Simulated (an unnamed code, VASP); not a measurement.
Al2O3: VASP beside the unnamed code

File INCAR:

```
ALGO = Normal
EDIFF = 1E-6
ENCUT = 600
GGA = PE
GGA_COMPAT = False
ISIF = 2
ISMEAR = 0
LASPH = True
LCHARG = True
LELF = True
LREAL = False
LVHAR = True
LWAVE = False
NBANDS = 35
NELM = 120
PREC = Accurate
SIGMA = 0.05
```

Contents of KPOINTS:

```
k-points
0
Gamma
  6 6 6
```

The input POSCAR:

```
Al2O3
1.0
    2.4040892946      1.3880016014      4.3737619151
   -2.4040892946      1.3880016014      4.3737619151
    0.0000000000     -2.7760032028      4.3737619151
Al O
4 6
Direct
    0.8557615616      0.8564925971      0.8599098041
    0.6434939793      0.6442494594      0.6400925986
    0.1442384384      0.1435074029      0.1400901959
    0.3565060207      0.3557505406      0.3599074014
    0.0540940712      0.4459741336      0.7499749118
    0.7577734833      0.0434933610      0.4353736219
    0.4564725370      0.7422516048      0.0645922754
    0.9459059288      0.5540258664      0.2500250882
    0.2422265167      0.9565066390      0.5646263781
    0.5435274630      0.2577483952      0.9354077246
```

Input for the unnamed code:

```yaml
crystal:
  lattice:
    - [2.4040892946, 1.3880016014, 4.3737619151]
    - [-2.4040892946, 1.3880016014, 4.3737619151]
    - [0.0, -2.7760032028, 4.3737619151]
  atoms:
    - { symbol: Al, position: [0.8557615616, 0.8564925971, 0.8599098041] }
    - { symbol: Al, position: [0.6434939793, 0.6442494594, 0.6400925986] }
    - { symbol: Al, position: [0.1442384384, 0.1435074029, 0.1400901959] }
    - { symbol: Al, position: [0.3565060207, 0.3557505406, 0.3599074014] }
    - { symbol: O, position: [0.0540940712, 0.4459741336, 0.7499749118] }
    - { symbol: O, position: [0.7577734833, 0.043493361, 0.4353736219] }
    - { symbol: O, position: [0.456472537, 0.7422516048, 0.0645922754] }
    - { symbol: O, position: [0.9459059288, 0.5540258664, 0.2500250882] }
    - { symbol: O, position: [0.2422265167, 0.956506639, 0.5646263781] }
    - { symbol: O, position: [0.543527463, 0.2577483952, 0.9354077246] }
basis:
  ecutwfc: 520.0
kpoints:
  mp_grid: { grid: [6, 6, 6] }
hamiltonian:
  xc: pbe
  pseudopotentials: { kind: paw, paw: { folder: soft_1 } }
scf:
  occupations: { method: gaussian, width: 0.05 }
output:
  forces: true
  stress: true
  eigenvalues: true
```

Change from the starting cell: mode 5 frozen in at +0.077 Å and mode 10 at +0.069 Å (largest displacements).

Alike in both runs: task single point; functional PBE; k mesh 6 × 6 × 6; occupations gaussian, width 0.05 eV; no spin polarisation.

|  | VASP | unnamed code |
| --- | --- | --- |
| version | VASP 6.6.1 | unnamed code |
| potentials or method | VASP PAW PBE potentials, release 64 (Al, O) | scalar-relativistic, plane waves, PAW |
| plane-wave cutoff (eV) | 600 | 520 |
| valence electrons in the cell | 48 | 48 |

The unnamed code gave:

```
gap on the k mesh at the Fermi level (eV)                     : 5.65
least direct gap on the mesh (eV)                             : 5.65
pressure (GPa)                                                : 1.0
traceless stress, the component that is largest in VASP (GPa) : -2.92
rms of the force components (eV/Å)                            : 0.399
```

Question: What did VASP give for the same quantities?

Answer: gap on the k mesh at the Fermi level (eV): 5.65; least direct gap on the mesh (eV): 5.65; pressure (GPa): 0.7; traceless stress, the component that is largest in VASP (GPa): -2.95; rms of the force components (eV/Å): 0.400.

Atom by atom the forces differ by 0.002 eV/Å (rms over components).

Run times:

- unnamed code: 15 s of wall time on 4 threads of an Arm Neoverse N1, started by `dft run input.yaml --threads 4 --pin off --max-ram 8192MiB --backend cpu --events-out ev --progress --plain --runs-dir out`.

Each run was timed once on a host shared with other jobs, which can slow it. A time includes anything else that the run computed. The unnamed code was a development build.
